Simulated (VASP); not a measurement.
# RbBr (I4/mmm) in VASP: a series of runs, part 3 of 3

VASP 6.6.1. Earlier steps stand in the parts before.

### 5 Electric field gradients, PBEsol (zz strain of +2 %)

File INCAR:

```
ALGO     = Normal         # electronic algorithm
EDIFF    = 1E-8           # SCF threshold, eV
ENCUT    = 520            # plane-wave cutoff, eV
GGA      = PS             # functional
ISIF     = 2              # what is computed and relaxed
ISMEAR   = -1             # smearing method
LASPH    = True           # aspherical terms in the spheres
LCHARG   = False          # write CHGCAR
LEFG     = True         
LREAL    = False          # projectors in reciprocal space
LWAVE    = False          # write WAVECAR
NBANDS   = 15             # bands
NELM     = 80             # most SCF steps
PREC     = Accurate       # precision mode
SIGMA    = 0.03           # smearing width, eV
```

File KPOINTS:

```
k-points
0
Gamma
  7 7 7
```

File POSCAR:

```
RbBr
1.0
    0.0000000000      3.4275000000      3.4960500000
    3.4275000000      0.0000000000      3.4960500000
    3.4275000000      3.4275000000      0.0000000000
Rb Br
1 1
Direct
    0.0000000000      0.0000000000      0.0000000000
    0.5000000000      0.5000000000      0.5000000000
```

Potentials or basis: VASP PAW PBE potentials, release 64 (Rb_sv, Br).

Command:

```console
> cat potpaw_PBE.64/Rb_sv/POTCAR potpaw_PBE.64/Br/POTCAR > POTCAR
> mpirun -np 1 vasp_std > vasp.out
```

OUTCAR:

```text
EDIFF = 1E-8
   ENCUT = 520
   GGA = PS
   ISIF = 2
   ISMEAR = -1
   LASPH = True
   LREAL = False
   NELM = 80
   PREC = Accurate

 ion  position               nearest neighbor table
   1  0.000  0.000  0.000-   2 3.43   2 3.43   2 3.43   2 3.43   2 3.50   2 3.50
   2  0.500  0.500  0.500-   1 3.43   1 3.43   1 3.43   1 3.43   1 3.50   1 3.50

  LATTYP: Found a body centered tetragonal cell.
 ALAT       =     4.8472169850
 C/A-ratio  =     1.4424978336

  Lattice vectors:

 A1 = (  -3.4275000000,   0.0000000000,   3.4960500000)
 A2 = (   3.4275000000,   0.0000000000,   3.4960500000)
 A3 = (   0.0000000000,   3.4275000000,  -3.4960500000)

Analysis of symmetry for initial positions (statically):
=====================================================================
 Subroutine PRICEL returns:
 Original cell was already a primitive cell.

 Routine SETGRP: Setting up the symmetry group for a
 body centered tetragonal supercell.

 Subroutine GETGRP returns: Found 16 space group operations
 (whereof 16 operations were pure point group operations)
 out of a pool of 16 trial point group operations.

The static configuration has the point symmetry D_4h.

Analysis of symmetry for dynamics (positions and initial velocities):
=====================================================================
 Subroutine PRICEL returns:
 Original cell was already a primitive cell.

 Routine SETGRP: Setting up the symmetry group for a
 body centered tetragonal supercell.

 Subroutine GETGRP returns: Found 16 space group operations
 (whereof 16 operations were pure point group operations)
 out of a pool of 16 trial point group operations.

The dynamic configuration has the point symmetry D_4h.

 Subroutine INISYM returns: Found 16 space group operations
 (whereof 16 operations are pure point group operations),
 and found     1 'primitive' translations

----------------------------------------------------------------------------------------

                                     Primitive cell

  volume of cell :      82.1415

  direct lattice vectors                    reciprocal lattice vectors
     0.000000000  3.427500000  3.496050000    -0.145878920  0.145878920  0.143018550
     3.427500000  0.000000000  3.496050000     0.145878920 -0.145878920  0.143018550
     3.427500000  3.427500000  0.000000000     0.145878920  0.145878920 -0.143018550

  length of vectors
     4.895929110  4.895929110  4.847216985     0.251029131  0.251029131  0.251029131

  position of ions in fractional coordinates (direct lattice)
     0.000000000  0.000000000  0.000000000
     0.500000000  0.500000000  0.500000000

  ion indices of the primitive-cell ions
   primitive index   ion index
                 1           1
                 2           2

----------------------------------------------------------------------------------------

 KPOINTS: k-points

Automatic generation of k-mesh.
 Grid dimensions read from file:
[... 77 lines left out ...]
   NUPDOWN=      -1.0000    fix difference up-down
   EMIN   =  10.00;   EMAX   =-10.00  energy-range for DOS
   EFERMI =   0.00;   METHOD = LEGACY
   ISMEAR =    -1;   SIGMA  =   0.03  broadening in eV -4-tet -1-fermi 0-gaus
   EFERMI_NEDOS =   21; number of points for ismear=-14 and -15
   IALGO  =     38    algorithm
   IMIX   =      4    mixing-type and parameters
     AMIX     =   0.40;   BMIX     =  1.00
     AMIX_MAG =   1.60;   BMIX_MAG =  1.00
  volume/ion in A,a.u.               =      41.07       277.16
  Fermi-wavevector in a.u.,A,eV,Ry     =   0.948988  1.793327 12.253106  0.900578
  Thomas-Fermi vector in A             =   2.077228
   LORBIT       =      0    0 simple, 1 ext, 2 COOP (PROOUT), +10 PAW based schemes
   GGA     = PS    functional components
   LHFCALC =     F    Hartree Fock is set to
   AEXX    =    0.0000 exact exchange contribution
   IVDW    =     0    specifies the selected vdW correction
   LEPSILON=     F    determine dielectric tensor
   LRPA    =     F    only Hartree local field effects (RPA)
 non-spin polarized calculation
  energy-cutoff  :      520.00
  volume of cell :       82.14
 maximum number of plane-waves:      2223
   NGX = 19   NGY = 19   NGZ = 17

 number of electron      15.9999998 magnetization

 Free energy of the ion-electron system (eV)
  ---------------------------------------------------
  ext. energy  EPLUGINS =         0.00000000
  ---------------------------------------------------
  free energy    TOTEN  =        -6.35216033 eV

  energy without entropy =       -6.35216033  energy(sigma->0) =       -6.35216033

 E-fermi :  -1.3027     XC(G=0):  -7.3203

 val. band max:       -1.9125973283   @ k =   0.0000   0.0000   0.0000
 cond. band min:       2.2469731107   @ k =   0.0000   0.0000   0.0000
 fundamental gap:      4.1595704389
 Fermi energy:        -1.3027478483

 k-point     1 :       0.0000    0.0000    0.0000
  band No.  band energies     occupation
      1     -26.3163      2.00000
      2     -14.0928      2.00000
      3     -10.4032      2.00000
      4     -10.4032      2.00000
      5     -10.4005      2.00000
      6      -1.9321      2.00000
      7      -1.9126      2.00000
      8      -1.9126      2.00000
      9       2.2470      0.00000
     10       5.1985      0.00000
     11       5.3205      0.00000
     12       5.3205      0.00000
     13       6.1065      0.00000
     14       6.2041      0.00000
[... 401 lines left out ...]
      2     -14.0929      2.00000
      3     -10.4791      2.00000
      4     -10.4648      2.00000
      5     -10.3828      2.00000
      6      -2.6298      2.00000
      7      -2.2721      2.00000
      8      -2.2071      2.00000
      9       4.8197      0.00000
     10       5.1870      0.00000
     11       6.5589      0.00000
     12       7.0719      0.00000
     13       7.7262      0.00000
     14       8.3813      0.00000
     15       8.8956      0.00000

 [... further k-points ...]
[... 5 lines left out ...]
  --------------------------------------------------------------------------------------
  -------------------------------------------------------------------------------------
  Total       -0.0546978     -0.0546978     -0.3045528      0.0000000     -0.0000000      0.0000000
  in kB       -1.0668855     -1.0668855     -5.9403306      0.0000000     -0.0000000      0.0000000
  external PRESSURE =      -2.6913672 kB  Pullay stress =       0.0000000 kB

 VOLUME and BASIS-vectors are now :
 -----------------------------------------------------------------------------
  energy-cutoff  :      520.00
  volume of cell :       82.14
      direct lattice vectors                 reciprocal lattice vectors
     0.000000000  3.427500000  3.496050000    -0.145878920  0.145878920  0.143018550
     3.427500000  0.000000000  3.496050000     0.145878920 -0.145878920  0.143018550
     3.427500000  3.427500000  0.000000000     0.145878920  0.145878920 -0.143018550

 POSITION                                       TOTAL-FORCE (eV/Angst)
 -----------------------------------------------------------------------------------
      0.00000      0.00000      0.00000         0.000000     -0.000000      0.000000
      3.42750      3.42750      3.49605         0.000000      0.000000      0.000000
 -----------------------------------------------------------------------------------
    total drift:                                0.000000      0.000000      0.000000

  FREE ENERGIE OF THE ION-ELECTRON SYSTEM (eV)
  ---------------------------------------------------
  free  energy   TOTEN  =        -6.3521603279 eV

  energy  without entropy=       -6.3521603279  energy(sigma->0) =       -6.35216033

 Electric field gradients (V/A^2)
---------------------------------------------------------------------
 ion       V_xx      V_yy      V_zz      V_xy      V_xz      V_yz
---------------------------------------------------------------------
   1      -2.922    -2.922     5.844    -0.000    -0.000    -0.000
   2      -1.939    -1.939     3.878    -0.000    -0.000    -0.000
---------------------------------------------------------------------

 Electric field gradients after diagonalization (V/A^2)
 (convention: |V_zz| > |V_xx| > |V_yy|)
----------------------------------------------------------------------
 ion       V_xx      V_yy      V_zz     asymmetry (V_yy - V_xx)/ V_zz
----------------------------------------------------------------------
   1      -2.922    -2.922     5.844       0.000
   2      -1.939    -1.938     3.878       0.000
----------------------------------------------------------------------

           NMR quadrupolar parameters

 Cq : quadrupolar parameter    Cq=e*Q*V_zz/h
 eta: asymmetry parameters     (V_yy - V_xx)/ V_zz
 Q  : nuclear electric quadrupole moment in mb (millibarn)
----------------------------------------------------------------------
 ion       Cq(MHz)       eta       Q (mb)
----------------------------------------------------------------------
   1       0.014       0.000       1.000
   2       0.009       0.000       1.000
----------------------------------------------------------------------
```

Run time: 64 s. Hardware: 1 thread of Intel Xeon Platinum 8259CL at 2.50GHz (Skylake/Cascade Lake), shared host; peak memory 0.23 GiB.

Results:

```yaml
Free_energy: -6.3522 eV
Pressure: -0.3 GPa
Band_gap_on_the_k_mesh: 4.16 eV
Largest_electric_field_gradient_by_atom: Rb +5.8; Br +3.9 V/Å²
```

Stress tensor (GPa, compression positive):
```
-0.11  0.00  0.00
 0.00 -0.11  0.00
 0.00  0.00 -0.59
```

Electric field gradients, principal values (V/Å²):
```tsv
atom	least	middle	greatest (by size)
1 Rb	-2.922	-2.922	5.844
2 Br	-1.938	-1.939	3.878
```

Caveat: the cell differs from its parent crystal (zz strain of +2 %); without QUAD_EFG the Cq values of the log hold for a quadrupole moment of 1 mb, not for the nuclei; the PAW data sets were made with another functional, which shifts forces and pressure a little.

### 6 Electric field gradients, PBEsol (equal xx and yy strain of +1 %)

File INCAR:

```
SYSTEM = RbBr
  PREC = Accurate
  ENCUT = 520
  EDIFF = 1E-8
  ISMEAR = -1
  SIGMA = 0.03
  LREAL = .False.
  LASPH = .True.
  NELM = 60
  ALGO = Normal
  ISIF = 2
  LWAVE = .False.
  LCHARG = .False.
  GGA = PS
  LEFG = .True.
  NBANDS = 15
```

File KPOINTS:

```
Automatic mesh
0
Gamma
  7 7 7
  0 0 0
```

File POSCAR:

```
RbBr
1.0
    0.0000000000      3.4617750000      3.4275000000
    3.4617750000      0.0000000000      3.4275000000
    3.4617750000      3.4617750000      0.0000000000
Rb Br
1 1
Direct
    0.0000000000      0.0000000000      0.0000000000
    0.5000000000      0.5000000000      0.5000000000
```

Potentials or basis: VASP PAW PBE potentials, release 64 (Rb_sv, Br).

Command:

```console
> cat potpaw_PBE.64/Rb_sv/POTCAR potpaw_PBE.64/Br/POTCAR > POTCAR
> mpirun -np 1 vasp_std > vasp.out
```

OUTCAR:

```text
SYSTEM = RbBr
   PREC = Accurate
   ENCUT = 520
   EDIFF = 1E-8
   ISMEAR = -1
   LREAL = .False.
   LASPH = .True.
   NELM = 60
   ISIF = 2
   GGA = PS

 ion  position               nearest neighbor table
   1  0.000  0.000  0.000-   2 3.43   2 3.43   2 3.46   2 3.46   2 3.46   2 3.46
   2  0.500  0.500  0.500-   1 3.43   1 3.43   1 3.46   1 3.46   1 3.46   1 3.46

  LATTYP: Found a body centered tetragonal cell.
 ALAT       =     4.8956891549
 C/A-ratio  =     1.4002114479

  Lattice vectors:

 A1 = (   0.0000000000,  -3.4617750000,  -3.4275000000)
 A2 = (   0.0000000000,   3.4617750000,  -3.4275000000)
 A3 = (   3.4617750000,   0.0000000000,   3.4275000000)

Analysis of symmetry for initial positions (statically):
=====================================================================
 Subroutine PRICEL returns:
 Original cell was already a primitive cell.

 Routine SETGRP: Setting up the symmetry group for a
 body centered tetragonal supercell.

 Subroutine GETGRP returns: Found 16 space group operations
 (whereof 16 operations were pure point group operations)
 out of a pool of 16 trial point group operations.

The static configuration has the point symmetry D_4h.

Analysis of symmetry for dynamics (positions and initial velocities):
=====================================================================
 Subroutine PRICEL returns:
 Original cell was already a primitive cell.

 Routine SETGRP: Setting up the symmetry group for a
 body centered tetragonal supercell.

 Subroutine GETGRP returns: Found 16 space group operations
 (whereof 16 operations were pure point group operations)
 out of a pool of 16 trial point group operations.

[... 166 lines left out ...]
     11       5.2582      0.00000
     12       5.3195      0.00000
     13       6.1280      0.00000
     14       6.1797      0.00000
[... 401 lines left out ...]
      2     -14.0923      2.00000
      3     -10.4815      2.00000
      4     -10.4599      2.00000
      5     -10.3922      2.00000
      6      -2.6298      2.00000
      7      -2.2638      2.00000
      8      -2.2188      2.00000
      9       4.7930      0.00000
     10       5.1652      0.00000
     11       6.5630      0.00000
     12       7.1621      0.00000
     13       7.7934      0.00000
     14       8.3371      0.00000
     15       8.9811      0.00000

 [... further k-points ...]
[... 5 lines left out ...]
  --------------------------------------------------------------------------------------
  -------------------------------------------------------------------------------------
  Total       -0.1895822     -0.1895822     -0.0553799      0.0000000      0.0000000     -0.0000000
  in kB       -3.6974565     -3.6974565     -1.0800837      0.0000000      0.0000000     -0.0000000
  external PRESSURE =      -2.8249989 kB  Pullay stress =       0.0000000 kB

 VOLUME and BASIS-vectors are now :
 -----------------------------------------------------------------------------
  energy-cutoff  :      520.00
  volume of cell :       82.15
      direct lattice vectors                 reciprocal lattice vectors
     0.000000000  3.461775000  3.427500000    -0.144434575  0.144434575  0.145878920
     3.461775000  0.000000000  3.427500000     0.144434575 -0.144434575  0.145878920
     3.461775000  3.461775000  0.000000000     0.144434575  0.144434575 -0.145878920

 POSITION                                       TOTAL-FORCE (eV/Angst)
 -----------------------------------------------------------------------------------
      0.00000      0.00000      0.00000         0.000000     -0.000000      0.000000
      3.46177      3.46177      3.42750        -0.000000      0.000000      0.000000
 -----------------------------------------------------------------------------------
    total drift:                                0.000000      0.000000      0.000000

  FREE ENERGIE OF THE ION-ELECTRON SYSTEM (eV)
  ---------------------------------------------------
  free  energy   TOTEN  =        -6.3533764688 eV

  energy  without entropy=       -6.3533764688  energy(sigma->0) =       -6.35337647

 Electric field gradients (V/A^2)
---------------------------------------------------------------------
 ion       V_xx      V_yy      V_zz      V_xy      V_xz      V_yz
---------------------------------------------------------------------
   1       1.517     1.517    -3.033    -0.000    -0.000    -0.000
   2       1.047     1.047    -2.095    -0.000    -0.000    -0.000
---------------------------------------------------------------------

 Electric field gradients after diagonalization (V/A^2)
 (convention: |V_zz| > |V_xx| > |V_yy|)
----------------------------------------------------------------------
 ion       V_xx      V_yy      V_zz     asymmetry (V_yy - V_xx)/ V_zz
----------------------------------------------------------------------
   1       1.517     1.517    -3.033       0.000
   2       1.048     1.047    -2.095       0.000
----------------------------------------------------------------------

           NMR quadrupolar parameters

 Cq : quadrupolar parameter    Cq=e*Q*V_zz/h
 eta: asymmetry parameters     (V_yy - V_xx)/ V_zz
 Q  : nuclear electric quadrupole moment in mb (millibarn)
----------------------------------------------------------------------
 ion       Cq(MHz)       eta       Q (mb)
----------------------------------------------------------------------
   1      -0.007       0.000       1.000
   2      -0.005       0.000       1.000
----------------------------------------------------------------------
```

OSZICAR:

```text
N       E                     dE             d eps       ncg     rms          rms(c)
DAV:   1     0.822144503790E+02    0.82214E+02   -0.65874E+03  1200   0.910E+02
DAV:   2    -0.604103651285E+00   -0.82819E+02   -0.76833E+02  1716   0.160E+02
DAV:   3    -0.639092535321E+01   -0.57868E+01   -0.57601E+01  1600   0.443E+01
DAV:   4    -0.656127705612E+01   -0.17035E+00   -0.17033E+00  1760   0.698E+00
DAV:   5    -0.656298723896E+01   -0.17102E-02   -0.17102E-02  1609   0.645E-01    0.267E+00
DAV:   6    -0.635971636513E+01    0.20327E+00   -0.24235E-01  1564   0.228E+00    0.174E+00
DAV:   7    -0.634249593940E+01    0.17220E-01   -0.10385E-01  1634   0.159E+00    0.900E-01
DAV:   8    -0.635269004390E+01   -0.10194E-01   -0.12654E-02  1309   0.647E-01    0.111E-01
DAV:   9    -0.635297117785E+01   -0.28113E-03   -0.56262E-04  1655   0.119E-01    0.611E-02
DAV:  10    -0.635336586824E+01   -0.39469E-03   -0.51529E-04  1263   0.118E-01    0.205E-02
DAV:  11    -0.635336959863E+01   -0.37304E-05   -0.24096E-05  1691   0.254E-02    0.810E-03
DAV:  12    -0.635337622261E+01   -0.66240E-05   -0.99898E-06  1284   0.168E-02    0.168E-03
DAV:  13    -0.635337647038E+01   -0.24777E-06   -0.42406E-07  1685   0.355E-03    0.224E-03
DAV:  14    -0.635337646424E+01    0.61327E-08   -0.18302E-07  1298   0.221E-03    0.978E-04
DAV:  15    -0.635337646878E+01   -0.45370E-08   -0.13517E-08  1585   0.597E-04
   1 F= -.63533765E+01 E0= -.63533765E+01  d E =-.403218E-11
```

Run time: 56 s. Hardware: 1 thread of Intel Xeon Platinum 8259CL at 2.50GHz (Skylake/Cascade Lake), shared host; peak memory 0.22 GiB.

Results:

* Free energy: -6.3534 eV
* Pressure: -0.3 GPa
* Band gap on the k mesh: 4.16 eV
* Largest electric field gradient by atom: Rb -3.0; Br -2.1 V/Å²

Electric field gradients, principal values (V/Å²):
| atom | least | middle | greatest (by size) |
| --- | --- | --- | --- |
| 1 Rb | 1.517 | 1.517 | -3.033 |
| 2 Br | 1.047 | 1.048 | -2.095 |

Caveat: the cell differs from its parent crystal (equal xx and yy strain of +1 %); without QUAD_EFG the Cq values of the log hold for a quadrupole moment of 1 mb, not for the nuclei; the PAW data sets were made with another functional, which shifts forces and pressure a little. A k mesh can miss the band edges.

### 7 Summary

| cell | gap on the mesh (eV) | pressure (GPa) |
| --- | --- | --- |
| a = 4.823, b = 4.823, c = 4.799 Å, angles 60.2, 60.2, 59.7°, 2 atoms | 4.25 | 0.3 |
| a = 4.872, b = 4.872, c = 4.847 Å, angles 60.2, 60.2, 59.7°, 2 atoms | 4.18 | -0.2 |
| a = 4.896, b = 4.896, c = 4.847 Å, angles 60.3, 60.3, 59.3°, 2 atoms | 4.16 | -0.3 |
| a = 4.872, b = 4.872, c = 4.896 Å, angles 59.8, 59.8, 60.3°, 2 atoms | 4.16 | -0.3 |

Alike in all rows: task electric field gradients; level PBEsol; potentials or basis VASP PAW PBE potentials, release 64 (Rb_sv, Br); no spin polarisation; k mesh 7 × 7 × 7; cutoff (eV) 520; smearing fermi-dirac 0.03 eV.

Caveats: the PAW data sets were made with another functional, which shifts forces and pressure a little.

Total energies depend on the potentials used, so only differences within one code and one set of settings carry meaning.
